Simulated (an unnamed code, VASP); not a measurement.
# One calculation of Si3Ge, two programs

```
CELL_PARAMETERS angstrom
2.82707 0.00000 0.00000
-1.41354 2.44832 0.00000
0.00000 0.00000 9.18212
ATOMIC_POSITIONS crystal
Si 0.33333 0.66667 0.72941
Si 0.33333 0.66667 0.27059
Si 0.66667 0.33333 0.50000
Ge 0.66667 0.33333 0.00000
```

Alike in both runs: task relaxation of cell and atoms; functional PBE; k mesh 18 × 18 × 6; occupations gaussian, width 0.1 eV; no spin polarisation.

```csv
,VASP,unnamed code
version,VASP 6.6.1,unnamed code
potentials or method,"VASP PAW PBE potentials, release 64 (Si, Ge_d)","scalar-relativistic, plane waves, PAW"
plane-wave cutoff (eV),500,420
valence electrons in the cell,26,26
```

|  | VASP | unnamed code | unnamed code less VASP |
| --- | --- | --- | --- |
| gap on the k mesh at the Fermi level, each at its own relaxed structure (eV) | none | none | - |
| relaxed volume (Å³/atom) | 15.83 | 15.83 | +0.003 |
| relaxed length of the cell vector where the two differ most in proportion (Å) | 9.307 | 9.296 | -0.0108 |

A gap of «none» marks a metal or a gap that the smearing closes.

Noted on VASP's run: too few bands were computed for a metal, which touches its energy and stress.

Cost of the runs:

|  | VASP | unnamed code |
| --- | --- | --- |
| wall time | not given | 123 s |
| run on | 1 core | 1 thread |
| processor | Intel Xeon Platinum 8488C (Sapphire Rapids) | Intel Xeon at 2.7 GHz |
| launch command | `mpirun -np 1 vasp_std > vasp.out` | `dft run input.yaml --threads 1 --pin off --max-ram 2560MiB --backend cpu --events-out ev --progress --plain --runs-dir out` |

Each time is that of a single run on a shared host, so it is rough. The unnamed code's time covers its whole relaxation, of 5 steps. The unnamed code was a development build.
